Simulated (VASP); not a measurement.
NCH5, in a box:

```
CELL_PARAMETERS angstrom
13.10615 0.00000 0.00000
0.00000 13.60615 0.00000
0.00000 0.00000 14.10615
ATOMIC_POSITIONS crystal
N 0.52341 0.48922 0.55991
C 0.49341 0.49931 0.46024
H 0.57832 0.53959 0.57642
H 0.46290 0.50428 0.60308
H 0.43417 0.44479 0.44381
H 0.46399 0.57245 0.43964
H 0.55931 0.48273 0.41485
```

Base run:

```yaml
Program: VASP 6.6.1
Functional: PBE
Dispersion: D3(BJ)
Potentials_or_basis: VASP PAW PBE potentials, release 64 (N, C, H)
Cutoff: 520 eV
k_mesh: 1 × 1 × 1
Occupations: gaussian, width 0.005 eV
Spin: no spin polarisation
```

Its results: gap between the frontier levels 4.76 eV; largest force 0.066 eV/Å.

Question: The run is repeated on the same cell with these changes: functional from PBE to revPBE. What comes out?

Answer: Gap between the frontier levels 4.68 eV; largest force 0.204 eV/Å.

Caveats: the PAW data sets were made with another functional, which shifts forces and pressure a little (at least some runs).

Wall-clock times with 7 atoms in the input: PBE+D3(BJ) single point, 4.2 min; revPBE+D3(BJ) single point, 4.3 min. They ran on one MPI rank of Intel Xeon (Emerald Rapids). Launch command: `mpirun -np 1 vasp_gam > vasp.out`. This isn't a like-for-like benchmark. The hosts were shared with other jobs.
